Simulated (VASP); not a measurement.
# CaO (Fm-3m) in VASP: elastic constants with LDA

Aim: the elastic constants of CaO with LDA.

All numbers are computed with VASP 6.6.1; they aren't measurements. Logs are shortened: lines on timing, memory, paths and dates and some standing lists are left out, and cuts for length are marked.

**1. The cell of the first run**

It takes space group Fm-3m (No. 225, cubic). Conventional cell: a = 4.708 Å, b = 4.708 Å, c = 4.708 Å, α = 90.00°, β = 90.00°, γ = 90.00°. Within 3.1 Å of Ca (site symmetry m-3m) lie 6 O at 2.35 Å. Within 3.1 Å of O (site symmetry m-3m) lie 6 Ca at 2.35 Å.

**2. Elastic constants, LDA**

File INCAR:

```
PREC = Accurate ; ENCUT = 600
EDIFF = 1E-8 ; ISMEAR = 0
SIGMA = 0.01 ; LREAL = False
LASPH = True ; NELM = 80
ALGO = Normal ; ISIF = 3
LWAVE = False ; LCHARG = False
NBANDS = 15 ; IBRION = 6
NFREE = 2 ; POTIM = 0.015
NSW = 1
```

File KPOINTS:

```
regular mesh
0
Gamma
  8 8 8
```

File POSCAR:

```
CaO
1.0
    0.0000000000      2.3539509275      2.3539509275
    2.3539509275      0.0000000000      2.3539509275
    2.3539509275      2.3539509275      0.0000000000
Ca O
1 1
Direct
    0.0000000000      0.0000000000      0.0000000000
    0.5000000000      0.5000000000      0.5000000000
```

Potentials or basis: VASP PAW LDA potentials, release 64 (Ca_sv, O).

Command:

```console
$ cat potpaw_LDA.64/Ca_sv/POTCAR potpaw_LDA.64/O/POTCAR > POTCAR
$ mpirun -np 1 vasp_std > vasp.out
```

OUTCAR:

```text
PREC = Accurate
   ENCUT = 600
   EDIFF = 1E-8
   ISMEAR = 0
   LREAL = False
   LASPH = True
   NELM = 80
   ISIF = 3
   IBRION = 6
   NFREE = 2
   POTIM = 0.015
   NSW = 1

 ion  position               nearest neighbor table
   1  0.000  0.000  0.000-   2 2.35   2 2.35   2 2.35   2 2.35   2 2.35   2 2.35
   2  0.500  0.500  0.500-   1 2.35   1 2.35   1 2.35   1 2.35   1 2.35   1 2.35

  LATTYP: Found a face centered cubic cell.
 ALAT       =     4.7079018550

  Lattice vectors:

 A1 = (   0.0000000000,   2.3539509275,   2.3539509275)
 A2 = (   2.3539509275,   0.0000000000,   2.3539509275)
 A3 = (   2.3539509275,   2.3539509275,   0.0000000000)

Analysis of symmetry for initial positions (statically):
=====================================================================
 Subroutine PRICEL returns:
 Original cell was already a primitive cell.

 Routine SETGRP: Setting up the symmetry group for a
 face centered cubic supercell.

 Subroutine GETGRP returns: Found 48 space group operations
 (whereof 48 operations were pure point group operations)
 out of a pool of 48 trial point group operations.

The static configuration has the point symmetry O_h .

Analysis of symmetry for dynamics (positions and initial velocities):
=====================================================================
 Subroutine PRICEL returns:
 Original cell was already a primitive cell.

 Routine SETGRP: Setting up the symmetry group for a
 face centered cubic supercell.

 Subroutine GETGRP returns: Found 48 space group operations
 (whereof 48 operations were pure point group operations)
 out of a pool of 48 trial point group operations.

The dynamic configuration has the point symmetry O_h .

 Subroutine INISYM returns: Found 48 space group operations
 (whereof 48 operations are pure point group operations),
 and found     1 'primitive' translations

[... 357 lines left out ...]
     14      10.3118      0.00000
[... 401 lines left out ...]
      2     -16.6172      2.00000
      3     -15.7436      2.00000
      4     -15.5933      2.00000
      5     -11.7751      2.00000
      6       0.1828      2.00000
      7       1.1740      2.00000
      8       1.2164      2.00000
      9       9.2629      0.00000
     10       9.3374      0.00000
     11      11.4685      0.00000
     12      11.7761      0.00000
     13      13.1008      0.00000
     14      14.8180      0.00000
     15      16.8705      0.00000

 [... further k-points ...]
[... 5 lines left out ...]
  --------------------------------------------------------------------------------------
  -------------------------------------------------------------------------------------
  Total        0.1429255      0.1355239      0.1355239      0.0000000      0.0000000      0.0000000
  in kB        8.7780524      8.3234662      8.3234662      0.0000000      0.0000000      0.0000000
  external PRESSURE =       8.4749949 kB  Pullay stress =       0.0000000 kB
[... 17 lines left out ...]
  FREE ENERGIE OF THE ION-ELECTRON SYSTEM (eV)
  ---------------------------------------------------
  free  energy   TOTEN  =       -14.2226386984 eV

  energy  without entropy=      -14.2226386984  energy(sigma->0) =      -14.22263870

 INTERNAL STRAIN TENSORS FROM STRAINED CELLS
 ============================================

 INTERNAL STRAIN TENSOR FOR ION    1 for displacements in x,y,z  (eV/Angst):
          X           Y           Z          XY          YZ          ZX
  --------------------------------------------------------------------------------
  x     0.00000     0.00000     0.00000     0.00000    -0.00000     0.00000
  y     0.00000     0.00000    -0.00000     0.00000    -0.00000     0.00000
  z    -0.00000    -0.00000     0.00000     0.00000     0.00000     0.00000

 INTERNAL STRAIN TENSORS FROM DISPLACED ATOMS
 ============================================

 INTERNAL STRAIN TENSOR FOR ION    1 for displacements in x,y,z  (eV/Angst):
          X           Y           Z          XY          YZ          ZX
  --------------------------------------------------------------------------------
  x     0.00000     0.00000     0.00000     0.00000     0.00000     0.00000
  y     0.00000     0.00000     0.00000     0.00000     0.00000     0.00000
  z     0.00000     0.00000     0.00000     0.00000     0.00000     0.00000

 INTERNAL STRAIN TENSOR FOR ION    2 for displacements in x,y,z  (eV/Angst):
          X           Y           Z          XY          YZ          ZX
  --------------------------------------------------------------------------------
  x     0.00000     0.00000     0.00000     0.00000     0.00000     0.00000
  y     0.00000     0.00000     0.00000     0.00000     0.00000     0.00000
  z     0.00000     0.00000     0.00000     0.00000     0.00000     0.00000

 Eigenvectors and eigenvalues of the dynamical matrix
 ----------------------------------------------------

   1 f  =    8.952219 THz    56.248452 2PiTHz  298.613887 cm-1    37.023387 meV
             X         Y         Z           dx          dy          dz
      0.000000  0.000000  0.000000     0.000000    0.534608    0.000000
      2.353951  2.353951  2.353951     0.000000   -0.845100    0.000000
[... 21 lines left out ...]
   6 f/i=    0.004841 THz     0.030418 2PiTHz    0.161482 cm-1     0.020021 meV
             X         Y         Z           dx          dy          dz
      0.000000  0.000000  0.000000     0.000000    0.000000    0.845100
      2.353951  2.353951  2.353951     0.000000    0.000000    0.534608

--------------------------------------------------------------------------------------------------------

 ELASTIC MODULI CONTR FROM IONIC RELAXATION (kBar)
 Direction    XX          YY          ZZ          XY          YZ          ZX
 --------------------------------------------------------------------------------
 XX           0.0000      0.0000      0.0000      0.0000      0.0000      0.0000
 YY           0.0000      0.0000      0.0000      0.0000      0.0000      0.0000
 ZZ           0.0000      0.0000      0.0000      0.0000      0.0000      0.0000
 XY           0.0000      0.0000      0.0000      0.0000      0.0000      0.0000
 YZ           0.0000      0.0000      0.0000      0.0000      0.0000      0.0000
 ZX           0.0000      0.0000      0.0000      0.0000      0.0000      0.0000
 --------------------------------------------------------------------------------

 TOTAL ELASTIC MODULI (kBar)
 Direction    XX          YY          ZZ          XY          YZ          ZX
 --------------------------------------------------------------------------------
 XX        2696.0816    624.4447    624.4447      0.0000      0.0000      0.0000
 YY         624.4447   2696.0816    624.4447      0.0000     -0.0000     -0.0000
 ZZ         624.4447    624.4447   2696.0816     -0.0000     -0.0000     -0.0000
 XY           0.0000      0.0000     -0.0000    790.1725      0.0000      0.0000
 YZ           0.0000     -0.0000     -0.0000      0.0000    790.1725      0.0000
 ZX           0.0000     -0.0000     -0.0000      0.0000      0.0000    790.1725
 --------------------------------------------------------------------------------
```

Run time: 5.8 min. Hardware: 1 thread of Intel Xeon Platinum 8488C (Sapphire Rapids), shared host; peak memory 0.25 GiB.

What came out:

```
Elastic constants C11, C12, C44                         : 270, 63, 79 GPa
Voigt bulk modulus                                      : 132 GPa
Highest phonon frequency at Γ, LO-TO splitting left out : 299 cm⁻¹
```

Phonon frequencies in cm⁻¹ (negative: imaginary):
```csv
q point,frequencies
"(0.000, 0.000, 0.000)",0 0 0 299 299 299
```

Elastic tensor in Voigt notation (GPa, in the Cartesian axes of the cell as first typed):
```
270  63  63   0   0   0
 63 270  63   0   0   0
 63  63 270   0   0   0
  0   0   0  79   0   0
  0   0   0   0  79   0
  0   0   0   0   0  79
```

Clamped-ion elastic tensor (GPa):
```
270  63  63   0   0   0
 63 270  63   0   0   0
 63  63 270   0   0   0
  0   0   0  79   0   0
  0   0   0   0  79   0
  0   0   0   0   0  79
```

On the elastic constants: the cell is under a pressure of 0.83 GPa, the mean of the first three numbers on the first "in kB" line of OUTCAR. That line isn't among those quoted here. With IBRION = 6, VASP's tables follow a convention in which the nine constants of the upper-left block (C11, C12, …, C33) lack the cell's pressure, while stability, moduli and sound speeds follow from the slopes of stress against strain, which include it. So 0.83 GPa was added to those nine, and the others, such as C44, are unchanged. The table in the OUTCAR excerpt is as VASP printed it.
